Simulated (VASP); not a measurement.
# AlV2N3 (R32) in VASP: further runs, part 2 of 2

VASP 6.6.1. The steps go on from the part before.

**3. Single point, PBE, collinear spin, ferromagnetic start**

This run uses another cell than the first one, of 12.37 Å³/atom.

Contents of INCAR:

```
SYSTEM = AlV2N3
ALGO = Normal ; EDIFF = 1E-6
ENCUT = 600 ; GGA = PE
GGA_COMPAT = .False. ; ISIF = 2
ISMEAR = 0 ; ISPIN = 2
LASPH = .True. ; LCHARG = .True.
LELF = .True. ; LMAXMIX = 4
LORBIT = 11 ; LREAL = .False.
LVHAR = .True. ; LWAVE = .False.
MAGMOM = 0 -2 -2 0 0 0 ; NBANDS = 35
NELM = 200 ; PREC = Accurate
SIGMA = 0.1
```

Contents of KPOINTS:

```
k-points
0
Gamma
  6 6 6
  0 0 0
```

Contents of POSCAR:

```
AlV2N3
1.0
    2.6778204600      1.5460403600      2.9874097400
   -2.6778204600      1.5460403600      2.9874097400
    0.0000000000     -3.0920807300      2.9874097400
Al V N
1 2 3
Direct
    0.5000000000      0.5000000000      0.5000000000
    0.8333333300      0.8333333300      0.8333333300
    0.1666666700      0.1666666700      0.1666666700
    0.0000000000      0.3333333300      0.6666666700
    0.3333333300      0.6666666700      0.0000000000
    0.6666666700      0.0000000000      0.3333333300
```

Potentials or basis: VASP PAW PBE potentials, release 64 (Al, V_sv, N).

Run with:

```
> cat potpaw_PBE.64/Al/POTCAR potpaw_PBE.64/V_sv/POTCAR potpaw_PBE.64/N/POTCAR > POTCAR
> mpirun -np 1 vasp_std > vasp.out
```

OUTCAR:

```text
SYSTEM = AlV2N3
   EDIFF = 1E-6
   ENCUT = 600
   GGA = PE
   ISIF = 2
   ISMEAR = 0
   ISPIN = 2
   LASPH = .True.
   LORBIT = 11
   LREAL = .False.
   NELM = 200
   PREC = Accurate

 ion  position               nearest neighbor table
   1  0.500  0.500  0.500-   6 2.33   4 2.33   6 2.33   4 2.33   5 2.33   5 2.33   2 2.99   3 2.99
                             2 3.09   3 3.09   2 3.09   3 3.09   2 3.09   3 3.09
   2  0.833  0.833  0.833-   5 2.33   4 2.33   6 2.33   4 2.33   5 2.33   6 2.33   1 2.99   1 3.09
                             1 3.09   1 3.09
   3  0.167  0.167  0.167-   5 2.33   6 2.33   4 2.33   6 2.33   5 2.33   4 2.33   1 2.99   1 3.09
                             1 3.09   1 3.09
   4  0.000  0.333  0.667-   2 2.33   3 2.33   2 2.33   1 2.33   3 2.33   1 2.33
   5  0.333  0.667  0.000-   2 2.33   3 2.33   3 2.33   2 2.33   1 2.33   1 2.33
   6  0.667  0.000  0.333-   3 2.33   2 2.33   3 2.33   1 2.33   2 2.33   1 2.33

  LATTYP: Found a trigonal (rhomboedric) cell.
 ALAT       =     4.2994860350
 COS(alpha) =     0.2241820541

  Lattice vectors:

 A1 = (   2.6778204600,   1.5460403600,   2.9874097400)
 A2 = (  -2.6778204600,   1.5460403600,   2.9874097400)
 A3 = (   0.0000000000,  -3.0920807300,   2.9874097400)

Analysis of symmetry for initial positions (statically):
=====================================================================
 Subroutine PRICEL returns:
 Original cell was already a primitive cell.

 Routine SETGRP: Setting up the symmetry group for a
 trigonal (rhombohedral) supercell.

 Subroutine GETGRP returns: Found  6 space group operations
 (whereof  6 operations were pure point group operations)
 out of a pool of 12 trial point group operations.

The static configuration has the point symmetry D_3 .

Analysis of symmetry for dynamics (positions and initial velocities):
=====================================================================
 Subroutine PRICEL returns:
 Original cell was already a primitive cell.

 Routine SETGRP: Setting up the symmetry group for a
 trigonal (rhombohedral) supercell.

[... 189 lines left out ...]
      4     -31.7578      1.00000
      5     -31.5836      1.00000
      6     -31.5836      1.00000
[... 877 lines left out ...]
     33      12.7640      0.00000
     34      14.5898      0.00000

 [... further k-points ...]

 spin component 2

 k-point     1 :       0.0000    0.0000    0.0000
  band No.  band energies     occupation
      1     -58.7662      1.00000
      2     -58.7443      1.00000
      3     -32.6212      1.00000
      4     -32.6212      1.00000
      5     -32.5552      1.00000
      6     -32.5552      1.00000
[... 877 lines left out ...]
     33      12.3583      0.00000
     34      14.4137      0.00000

 [... further k-points ...]

 [bands above 34 left out]

------------------------ aborting loop because EDIFF is reached ----------------------------------------

  FORCE on cell =-STRESS in cart. coord.  units (eV):
  Direction    XX          YY          ZZ          XY          YZ          ZX
  --------------------------------------------------------------------------------------
  -------------------------------------------------------------------------------------
  Total      -17.7227002    -17.7227002    -27.0164264      0.0000000      0.0000000      0.0000000
  in kB     -382.6415667   -382.6415666   -583.2975567      0.0000000      0.0000007      0.0000000
  external PRESSURE =    -449.5268967 kB  Pullay stress =       0.0000000 kB

 VOLUME and BASIS-vectors are now :
 -----------------------------------------------------------------------------
  energy-cutoff  :      600.00
  volume of cell :       74.21
      direct lattice vectors                 reciprocal lattice vectors
     2.677820460  1.546040360  2.987409740     0.186719016  0.107802274  0.111579382
    -2.677820460  1.546040360  2.987409740    -0.186719016  0.107802274  0.111579382
     0.000000000 -3.092080730  2.987409740     0.000000000 -0.215604548  0.111579382

 POSITION                                       TOTAL-FORCE (eV/Angst)
 -----------------------------------------------------------------------------------
      0.00000     -0.00000      4.48111         0.000000      0.000000      0.000000
      0.00000     -0.00000      7.46852         0.000000     -0.000000      0.460984
      0.00000     -0.00000      1.49370         0.000000      0.000000     -0.460984
     -0.89261     -1.54604      2.98741         0.130046     -0.225247      0.000000
     -0.89261      1.54604      2.98741        -0.260093      0.000000     -0.000000
      1.78521      0.00000      2.98741         0.130046      0.225247      0.000000
 -----------------------------------------------------------------------------------
    total drift:                                0.000000     -0.000000      0.000000

  FREE ENERGIE OF THE ION-ELECTRON SYSTEM (eV)
  ---------------------------------------------------
  free  energy   TOTEN  =       -47.3933552409 eV

  energy  without entropy=      -47.3761463172  energy(sigma->0) =      -47.38475078

 total charge

# of ion       s       p       d       tot
------------------------------------------
    1        0.313   0.264   0.000   0.577
    2        2.187   6.136   2.842  11.166
    3        2.187   6.136   2.842  11.166
    4        1.250   2.272   0.000   3.522
    5        1.250   2.272   0.000   3.522
    6        1.250   2.272   0.000   3.522
--------------------------------------------------
tot          8.439  19.352   5.684  33.475

 magnetization (x)

# of ion       s       p       d       tot
------------------------------------------
    1       -0.001  -0.003   0.000  -0.004
    2       -0.013  -0.017  -0.888  -0.917
    3       -0.013  -0.017  -0.888  -0.917
    4        0.003   0.055   0.000   0.058
    5        0.003   0.055   0.000   0.058
    6        0.003   0.055   0.000   0.058
--------------------------------------------------
tot         -0.019   0.129  -1.775  -1.665
```

Run time: 2.2 min. Hardware: 1 thread of Oxide Virtual Turin-like, shared host; peak memory 0.3 GiB.

What came out:

| Property | Result |
| --- | --- |
| Free energy | -47.3934 eV |
| Pressure | -45.0 GPa |
| Largest force | 0.461 eV/Å |
| Band gap on the k mesh | zero (filled and empty bands overlap) |
| Net moment | -1.96 μB per cell |
| Site moments | Al -0.00; V -0.92; N +0.06 μB |
| Valence electrons inside the program's atomic spheres | Al 0.58; V 11.17; N 3.52 |

Forces on the atoms (eV/Å):
```
Al   0.000  0.000  0.000
V    0.000  0.000  0.461
V    0.000  0.000 -0.461
N    0.130 -0.225  0.000
N   -0.260  0.000  0.000
N    0.130  0.225  0.000
```

Levels at points of the mesh, in eV from the Fermi level:
Spin up:
| k point | band 19 | band 20 | band 21 | band 22 | band 23 | band 24 |
| --- | --- | --- | --- | --- | --- | --- |
| (0.00, 0.00, 0.00) | -2.02 | -1.58 | -0.82 | 0.70 | 0.78 | 0.78 |
| (0.50, 0.00, 0.00) | -2.45 | -2.22 | -0.24 | 0.15 | 0.39 | 1.22 |
| (0.50, 0.50, 0.00) | -2.04 | -1.78 | -0.72 | 0.01 | 0.44 | 1.18 |
| (0.50, 0.50, 0.50) | -1.39 | -1.39 | 0.23 | 0.23 | 1.11 | 1.23 |
Spin down:
| k point | band 19 | band 20 | band 21 | band 22 | band 23 | band 24 | band 25 | band 26 | band 27 | band 28 |
| --- | --- | --- | --- | --- | --- | --- | --- | --- | --- | --- |
| (0.00, 0.00, 0.00) | -2.36 | -1.55 | -1.50 | -0.06 | -0.06 | 0.52 | 0.67 | 0.85 | 0.85 | 1.60 |
| (0.50, 0.00, 0.00) | -2.56 | -2.35 | -1.01 | -0.63 | -0.49 | 0.35 | 0.60 | 0.81 | 1.07 | 1.17 |
| (0.50, 0.50, 0.00) | -2.12 | -1.79 | -1.53 | -0.79 | -0.48 | 0.18 | 0.54 | 0.64 | 0.88 | 1.57 |
| (0.50, 0.50, 0.50) | -1.57 | -1.57 | -0.72 | -0.72 | 0.30 | 0.30 | 0.37 | 0.43 | 1.06 | 1.06 |

Caveat: the stress differs along the axes, from -58 to -38 GPa. With open d or f shells a metallic result of PBE can be an artefact of self-interaction; +U or a hybrid may open a gap.
